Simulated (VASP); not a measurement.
BN, 2 atoms in the cell. It takes space group Imm2 (No. 44, orthorhombic). The conventional cell has a = 2.500 Å, b = 2.604 Å, c = 3.610 Å, α = 90.00°, β = 90.00°, γ = 90.00°. B (site symmetry mm2) has 4 N at 1.54 to 1.58 Å within 2.1 Å. N (site symmetry mm2) has 4 B at 1.54 to 1.58 Å within 2.1 Å.  This cell differs from its parent crystal: shear xy strain -4.1%.

- Program: VASP 6.6.1
- Task: single point
- Functional: HSE06
- Potentials or basis: VASP PAW PBE potentials, release 64 (B, N)
- Cutoff: 520 eV
- k mesh: 8 × 8 × 8
- Occupations: gaussian, width 0.01 eV
- Spin: no spin polarisation
- Dipole correction: no
- Grid for exact exchange (PRECFOCK): Normal
- Further INCAR settings: ALGO = Normal; EDIFF = 1e-06; NBANDS = 11
- Share of exact exchange: 0.25
- Screening parameter: 0.2079 1/Å

Potentials or basis: VASP PAW PBE potentials, release 64 (B, N).

The run is started by

```bash
$ cat potpaw_PBE.64/B/POTCAR potpaw_PBE.64/N/POTCAR > POTCAR
$ cp INCAR.step1 INCAR
$ mpirun -np 1 vasp_std > vasp.out
$ cp INCAR.step2 INCAR
$ mpirun -np 1 vasp_std > vasp.out
```

Hardware: 1 thread of Intel Xeon 8259CL (shared host).

Q: Estimate the wall time of this run.

A: Run time: 84 min on 1 thread of Intel Xeon 8259CL, on a shared host, peak memory 0.21 GiB. Counts: k points 95.
